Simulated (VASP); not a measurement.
# SiO2 (P1) in VASP: notebook

SiO2 is run at these levels: PBE; tasks: electric field gradients.

All numbers are computed with VASP 6.6.1; they aren't measurements. Logs are shortened: lines on timing, memory, paths and dates and some standing lists are left out, and cuts for length are marked.

## 1. The cell of the first run

The typed cell holds 18 atoms: a = 7.722 Å, b = 7.722 Å, c = 7.722 Å, α = 109.47°, β = 109.47°, γ = 109.47°.

## 2. Electric field gradients, PBE (atom 16 (O) moved by 0.10 Å)

File INCAR:

```
SYSTEM = SiO2
ALGO = Normal
EDIFF = 1E-8
ENCUT = 520
GGA = PE
ISIF = 2
ISMEAR = -1
LASPH = .TRUE.
LCHARG = .FALSE.
LEFG = .TRUE.
LREAL = Auto
LWAVE = .FALSE.
NBANDS = 63
NELM = 100
PREC = Accurate
SIGMA = 0.02
```

File KPOINTS:

```
k-points
0
G
  4 4 4
  0 0 0
```

File POSCAR:

```
SiO2
1.0
   -4.4584913300      4.4584913300      4.4584913300
    4.4584913300     -4.4584913300      4.4584913300
    4.4584913300      4.4584913300     -4.4584913300
Si O
6 12
Direct
    0.5000000000      0.7500000000      0.2500000000
    0.7500000000      0.5000000000      0.2500000000
    0.2500000000      0.7500000000      0.5000000000
    0.2500000000      0.5000000000      0.7500000000
    0.5000000000      0.2500000000      0.7500000000
    0.7500000000      0.2500000000      0.5000000000
    0.6787950240      0.3863486126      0.0000000000
    0.2924464113      0.6136513874      0.6136513874
    0.6787950240      0.0000000000      0.3863486126
    0.3863486126      0.6787950240      0.0000000000
    0.0000000000      0.6787950240      0.3863486126
    0.6136513874      0.2924464113      0.6136513874
    0.6136513874      0.6136513874      0.2924464113
    0.0000000000      0.3863486126      0.6787950240
    0.3863486126      0.0000000000      0.6787950240
    0.3116613890      0.3055494561      0.7003874875
    0.7075535887      0.3212049760      0.3212049760
    0.3212049760      0.7075535887      0.3212049760
```

Potentials or basis: VASP PAW PBE potentials, release 64 (Si, O).

Started as:

```sh
$ cat potpaw_PBE.64/Si/POTCAR potpaw_PBE.64/O/POTCAR > POTCAR
$ mpirun -np 1 vasp_std > vasp.out
```

OUTCAR:

```text
SYSTEM = SiO2
   EDIFF = 1E-8
   ENCUT = 520
   GGA = PE
   ISIF = 2
   ISMEAR = -1
   LASPH = .TRUE.
   LREAL = Auto
   NELM = 100
   PREC = Accurate

 ion  position               nearest neighbor table
   1  0.500  0.750  0.250-  13 1.63  18 1.63   9 1.63  10 1.63
   2  0.750  0.500  0.250-  13 1.63  17 1.63   7 1.63  11 1.63
   3  0.250  0.750  0.500-   8 1.63  18 1.63  15 1.63  11 1.63
   4  0.250  0.500  0.750-   8 1.63  10 1.63  14 1.63  16 1.69
   5  0.500  0.250  0.750-  16 1.61  12 1.63  15 1.63   7 1.63
   6  0.750  0.250  0.500-  12 1.63  17 1.63  14 1.63   9 1.63
   7  0.679  0.386  0.000-   2 1.63   5 1.63
   8  0.292  0.614  0.614-   3 1.63   4 1.63
   9  0.679  0.000  0.386-   1 1.63   6 1.63
  10  0.386  0.679  0.000-   1 1.63   4 1.63
  11  0.000  0.679  0.386-   2 1.63   3 1.63
  12  0.614  0.292  0.614-   5 1.63   6 1.63
  13  0.614  0.614  0.292-   1 1.63   2 1.63
  14  0.000  0.386  0.679-   4 1.63   6 1.63
  15  0.386  0.000  0.679-   3 1.63   5 1.63
  16  0.312  0.306  0.700-   5 1.61   4 1.69
  17  0.708  0.321  0.321-   2 1.63   6 1.63
  18  0.321  0.708  0.321-   1 1.63   3 1.63

  LATTYP: Found a body centered cubic cell.
 ALAT       =     8.9169826600

  Lattice vectors:

 A1 = (  -4.4584913300,   4.4584913300,   4.4584913300)
 A2 = (   4.4584913300,  -4.4584913300,   4.4584913300)
 A3 = (   4.4584913300,   4.4584913300,  -4.4584913300)

Analysis of symmetry for initial positions (statically):
=====================================================================
 Subroutine PRICEL returns:
 Original cell was already a primitive cell.

 Routine SETGRP: Setting up the symmetry group for a
 body centered cubic supercell.

 Subroutine GETGRP returns: Found  1 space group operations
 (whereof  1 operations were pure point group operations)
 out of a pool of 48 trial point group operations.

The static configuration has the point symmetry C_1 .

Analysis of symmetry for dynamics (positions and initial velocities):
=====================================================================
 Subroutine PRICEL returns:
 Original cell was already a primitive cell.

 Routine SETGRP: Setting up the symmetry group for a
 body centered cubic supercell.

 Subroutine GETGRP returns: Found  1 space group operations
 (whereof  1 operations were pure point group operations)
 out of a pool of 48 trial point group operations.

The dynamic configuration has the point symmetry C_1 .

 Subroutine INISYM returns: Found  1 space group operations
 (whereof  1 operations are pure point group operations),
 and found     1 'primitive' translations

----------------------------------------------------------------------------------------

                                     Primitive cell

  volume of cell :     354.5061

  direct lattice vectors                    reciprocal lattice vectors
    -4.458491330  4.458491330  4.458491330     0.000000000  0.112145558  0.112145558
     4.458491330 -4.458491330  4.458491330     0.112145558  0.000000000  0.112145558
     4.458491330  4.458491330 -4.458491330     0.112145558  0.112145558  0.000000000

  length of vectors
     7.722333509  7.722333509  7.722333509     0.158597770  0.158597770  0.158597770

  position of ions in fractional coordinates (direct lattice)
     0.500000000  0.750000000  0.250000000
     0.750000000  0.500000000  0.250000000
     0.250000000  0.750000000  0.500000000
     0.250000000  0.500000000  0.750000000
     0.500000000  0.250000000  0.750000000
     0.750000000  0.250000000  0.500000000
[... 10 lines left out ...]
     0.707553589  0.321204976  0.321204976
     0.321204976  0.707553589  0.321204976

  ion indices of the primitive-cell ions
   primitive index   ion index
                 1           1
                 2           2
                 3           3
                 4           4
                 5           5
                 6           6
[... 89 lines left out ...]
   NFREE  =      0    steps in history (QN), initial steepest desc. (CG)
   ISIF   =      2    stress and relaxation
   ISYM   =      2    0-nonsym 1-usesym 2-fastsym
   POTIM  = 0.5000    time-step for ionic-motion
   TEBEG  =    0.0;   TEEND  =   0.0 temperature during run
   PSTRESS=    0.0 pullay stress
   NELECT =      96.0000    total number of electrons
   NUPDOWN=      -1.0000    fix difference up-down
   EMIN   =  10.00;   EMAX   =-10.00  energy-range for DOS
   EFERMI =   0.00;   METHOD = LEGACY
   ISMEAR =    -1;   SIGMA  =   0.02  broadening in eV -4-tet -1-fermi 0-gaus
   EFERMI_NEDOS =   21; number of points for ismear=-14 and -15
   IALGO  =     38    algorithm
   IMIX   =      4    mixing-type and parameters
     AMIX     =   0.40;   BMIX     =  1.00
     AMIX_MAG =   1.60;   BMIX_MAG =  1.00
  volume/ion in A,a.u.               =      19.69       132.91
  Fermi-wavevector in a.u.,A,eV,Ry     =   1.059150  2.001503 15.262988  1.121798
  Thomas-Fermi vector in A             =   2.194485
   LORBIT       =      0    0 simple, 1 ext, 2 COOP (PROOUT), +10 PAW based schemes
   GGA     = PE    functional components
   LHFCALC =     F    Hartree Fock is set to
   AEXX    =    0.0000 exact exchange contribution
   IVDW    =     0    specifies the selected vdW correction
   LEPSILON=     F    determine dielectric tensor
   LRPA    =     F    only Hartree local field effects (RPA)
 non-spin polarized calculation
  energy-cutoff  :      520.00
  volume of cell :      354.51
 maximum number of plane-waves:      9604
 NGX is ok and might be reduce to    60
   NGX = 29   NGY = 29   NGZ = 29

 number of electron      96.0000028 magnetization

 Free energy of the ion-electron system (eV)
  ---------------------------------------------------
  ext. energy  EPLUGINS =         0.00000000
  ---------------------------------------------------
  free energy    TOTEN  =      -142.30680200 eV

  energy without entropy =     -142.30680200  energy(sigma->0) =     -142.30680200

 E-fermi :  -1.5085     XC(G=0):  -6.7203

 val. band max:       -2.0271378535   @ k =   0.5000   0.5000   0.5000
 cond. band min:       3.5527012120   @ k =   0.0000   0.0000   0.0000
 fundamental gap:      5.5798390656
 Fermi energy:        -1.5084654899

 k-point     1 :       0.0000    0.0000    0.0000
  band No.  band energies     occupation
      1     -21.2026      2.00000
      2     -20.3568      2.00000
      3     -20.3209      2.00000
      4     -20.2857      2.00000
      5     -19.9059      2.00000
      6     -19.8633      2.00000
[... 1501 lines left out ...]
     59       7.6363      0.00000
     60       7.8414      0.00000

 [... further k-points ...]

 [bands above 60 left out]

------------------------ aborting loop because EDIFF is reached ----------------------------------------

  FORCE on cell =-STRESS in cart. coord.  units (eV):
  Direction    XX          YY          ZZ          XY          YZ          ZX
  --------------------------------------------------------------------------------------
  -------------------------------------------------------------------------------------
  Total       -2.5109698     -1.2481021     -1.3270714      0.4663133      0.2880075     -0.5705262
  in kB      -11.3482346     -5.6407510     -5.9976499      2.1074854      1.3016390     -2.5784720
  external PRESSURE =      -7.6622118 kB  Pullay stress =       0.0000000 kB

 VOLUME and BASIS-vectors are now :
 -----------------------------------------------------------------------------
  energy-cutoff  :      520.00
  volume of cell :      354.51
      direct lattice vectors                 reciprocal lattice vectors
    -4.458491330  4.458491330  4.458491330     0.000000000  0.112145558  0.112145558
     4.458491330 -4.458491330  4.458491330     0.112145558  0.000000000  0.112145558
     4.458491330  4.458491330 -4.458491330     0.112145558  0.112145558  0.000000000

 POSITION                                       TOTAL-FORCE (eV/Angst)
 -----------------------------------------------------------------------------------
      2.22925      0.00000      4.45849         0.084563      0.123242     -0.028312
      0.00000      2.22925      4.45849        -0.006501      0.016115      0.007355
      4.45849      0.00000      2.22925         0.146048     -0.051624      0.145768
      4.45849      2.22925      0.00000        -1.004678      0.511087     -0.431394
      2.22925      4.45849      0.00000        -0.310102      0.211017     -0.156203
      0.00000      4.45849      2.22925         0.023886     -0.012805     -0.013257
[... 10 lines left out ...]
     -0.29044      3.15462      3.15462         0.006138     -0.002121      0.000002
      3.15462     -0.29044      3.15462        -0.054826      0.000289      0.010403
 -----------------------------------------------------------------------------------
    total drift:                               -0.000469      0.006098     -0.000076

  FREE ENERGIE OF THE ION-ELECTRON SYSTEM (eV)
  ---------------------------------------------------
  free  energy   TOTEN  =      -142.3068019950 eV

  energy  without entropy=     -142.3068019950  energy(sigma->0) =     -142.30680200

 Electric field gradients (V/A^2)
---------------------------------------------------------------------
 ion       V_xx      V_yy      V_zz      V_xy      V_xz      V_yz
---------------------------------------------------------------------
   1      -7.947     4.316     3.631     0.318    -0.060    -0.085
   2       4.046    -7.931     3.884    -0.074     0.022    -0.050
   3       3.464     4.377    -7.841    -0.202    -0.471    -0.813
   4       8.410    -6.795    -1.615    -8.200     0.365    -0.469
   5      -5.590     0.236     5.354     2.458     2.597    -3.680
   6       3.770     4.056    -7.826     0.004     0.095     0.073
[... 10 lines left out ...]
  17     -47.706    23.914    23.792     4.276     4.349   -72.793
  18      23.423   -47.617    24.194     4.363   -73.054     3.988
---------------------------------------------------------------------

 Electric field gradients after diagonalization (V/A^2)
 (convention: |V_zz| > |V_xx| > |V_yy|)
----------------------------------------------------------------------
 ion       V_xx      V_yy      V_zz     asymmetry (V_yy - V_xx)/ V_zz
----------------------------------------------------------------------
   1       4.335     3.620    -7.955       0.090
   2       4.050     3.881    -7.931       0.021
   3       4.461     3.455    -7.916       0.127
   4     -10.384    -1.625    12.010       0.729
   5       7.393     0.218    -7.611       0.943
   6       4.056     3.771    -7.827       0.036
[... 10 lines left out ...]
  17     -54.453   -42.193    96.646       0.127
  18     -54.393   -42.471    96.864       0.123
----------------------------------------------------------------------

           NMR quadrupolar parameters

 Cq : quadrupolar parameter    Cq=e*Q*V_zz/h
 eta: asymmetry parameters     (V_yy - V_xx)/ V_zz
 Q  : nuclear electric quadrupole moment in mb (millibarn)
----------------------------------------------------------------------
 ion       Cq(MHz)       eta       Q (mb)
----------------------------------------------------------------------
   1      -0.019       0.090       1.000
   2      -0.019       0.021       1.000
   3      -0.019       0.127       1.000
   4       0.029       0.729       1.000
   5      -0.018       0.943       1.000
   6      -0.019       0.036       1.000
[... 10 lines left out ...]
  17       0.234       0.127       1.000
  18       0.234       0.123       1.000
----------------------------------------------------------------------
```

Run time: 19 min. Hardware: 1 thread of Intel Xeon Platinum 8488C (Sapphire Rapids), shared host; peak memory 0.76 GiB.

What came out:

```yaml
Free_energy: -142.3068 eV
Pressure: -0.8 GPa
Largest_force: 2.084 eV/Å
Band_gap_on_the_k_mesh: 5.58 eV (least direct gap 5.66 eV)
Largest_electric_field_gradient_by_atom: Si -8.0, -7.9, +12.0, -7.6, -7.8 (each value once); O +96.3, +98.2, +96.8, +96.7, +96.6, +96.5, +97.2, +94.9, +96.9 (each value once) V/Å²
```

Forces in eV/Å, atoms in the order of the input:
```
Si   0.085  0.123 -0.028
Si  -0.007  0.016  0.007
Si   0.146 -0.052  0.146
Si  -1.005  0.511 -0.431
Si  -0.310  0.211 -0.156
Si   0.024 -0.013 -0.013
O    0.040 -0.037  0.037
O   -0.072  0.212 -0.135
O   -0.025 -0.030 -0.013
O   -0.240 -0.037 -0.001
O   -0.028  0.011 -0.021
O    0.007  0.019  0.069
O    0.009 -0.027  0.012
O    0.020  0.018  0.047
O   -0.262  0.173 -0.122
O    1.668 -1.099  0.593
O    0.006 -0.002  0.000
O   -0.055  0.000  0.010
```

Electric field gradients, principal values (V/Å²):
```csv
atom,least,middle,greatest (by size)
1 Si,3.620,4.335,-7.955
2 Si,3.881,4.050,-7.931
3 Si,3.455,4.461,-7.916
4 Si,-1.625,-10.384,12.010
5 Si,0.218,7.393,-7.611
6 Si,3.771,4.056,-7.827
7 O,-42.805,-53.470,96.275
8 O,-42.448,-55.722,98.171
9 O,-42.328,-54.445,96.774
10 O,-41.883,-54.839,96.721
11 O,-42.142,-54.460,96.602
12 O,-41.493,-55.026,96.519
13 O,-41.984,-54.645,96.629
14 O,-42.122,-55.082,97.204
15 O,-41.123,-55.563,96.685
16 O,-35.793,-59.118,94.911
17 O,-42.193,-54.453,96.646
18 O,-42.471,-54.393,96.864
```

Caveat: the cell differs from its parent crystal (atom 16 (O) moved by 0.10 Å); without QUAD_EFG the Cq values of the log hold for a quadrupole moment of 1 mb, not for the nuclei; forces of over 1 eV/Å act on the atoms, so gaps and moduli don't describe the material at rest. A k mesh can miss the band edges.

(Part 1 of 2 ends here.)
